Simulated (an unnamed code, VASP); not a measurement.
# AlNi3: VASP beside the unnamed code

File INCAR:

```
  PREC = Accurate
  ENCUT = 520
  EDIFF = 1E-6
  ISMEAR = 0
  SIGMA = 0.1
  LREAL = F
  LASPH = T
  NELM = 60
  ALGO = Fast
  ISIF = 2
  LWAVE = F
  LCHARG = T
  GGA = PS
  LELF = T
  LVHAR = T
  NBANDS = 24
```

The input KPOINTS:

```
regular mesh
0
Gamma
  18 18 18
```

Contents of POSCAR:

```
AlNi3
1.0
    0.0000000000      2.8018887551      2.8018887551
    2.8018887551      0.0000000000      2.8018887551
    2.8018887551      2.8018887551      0.0000000000
Al Ni
1 3
Direct
    0.5000000000      0.5000000000      0.5000000000
    0.2500000000      0.2500000000      0.2500000000
    0.0000000000      0.0000000000      0.0000000000
    0.7500000000      0.7500000000      0.7500000000
```

Input for the unnamed code:

```yaml
crystal:
  lattice:
    - [0.0, 2.8018887551, 2.8018887551]
    - [2.8018887551, 0.0, 2.8018887551]
    - [2.8018887551, 2.8018887551, 0.0]
  atoms:
    - { symbol: Al, position: [0.5, 0.5, 0.5] }
    - { symbol: Ni, position: [0.25, 0.25, 0.25] }
    - { symbol: Ni, position: [0.0, 0.0, 0.0] }
    - { symbol: Ni, position: [0.75, 0.75, 0.75] }
basis:
  ecutwfc: 420
kpoints:
  mp_grid: { grid: [18, 18, 18] }
hamiltonian:
  xc: pbesol
scf:
  occupations: { method: gaussian, width: 0.1 }
output:
  forces: true
  stress: true
  eigenvalues: true
```

Alike in both runs: task single point; functional PBEsol; k mesh 18 × 18 × 18; occupations gaussian, width 0.1 eV; no spin polarisation.

|  | VASP | unnamed code |
| --- | --- | --- |
| version | VASP 6.6.1 | unnamed code |
| potentials or method | VASP PAW PBE potentials, release 64 (Al, Ni) | scalar-relativistic, plane waves, PAW |
| plane-wave cutoff (eV) | 520 | 420 |
| valence electrons in the cell | 33 | 57 |

VASP gave:

| Item | Value |
| --- | --- |
| gap on the k mesh at the Fermi level (eV) | none |
| pressure (GPa) | -0.6 |

**Question.** Which values does the unnamed code return?

**Answer.** gap on the k mesh at the Fermi level (eV): none; pressure (GPa): -0.7.

VASP's potentials were made for PBE, not for PBEsol. A gap of «none» marks a metal or a gap that the smearing closes. VASP's potentials hold 33 valence electrons a cell and the unnamed code's 57, so a difference there can come from the potentials and not from the codes.

Time and hardware:

|  | VASP | unnamed code |
| --- | --- | --- |
| wall time | not given | 30 s |
| run on | 1 core | 1 thread |
| processor | AMD EPYC 9R45 (Zen 5) | Intel Xeon at 2.5 GHz (Skylake/Cascade Lake) |
| launch command | `mpirun -np 1 vasp_std > vasp.out` | `dft run input.yaml --threads 1 --pin off --max-ram 2560MiB --backend cpu --events-out ev --progress --plain --runs-dir out` |

Each time is that of a single run on a shared host, so it is rough. A time includes anything else that the run computed. The unnamed code was a development build.
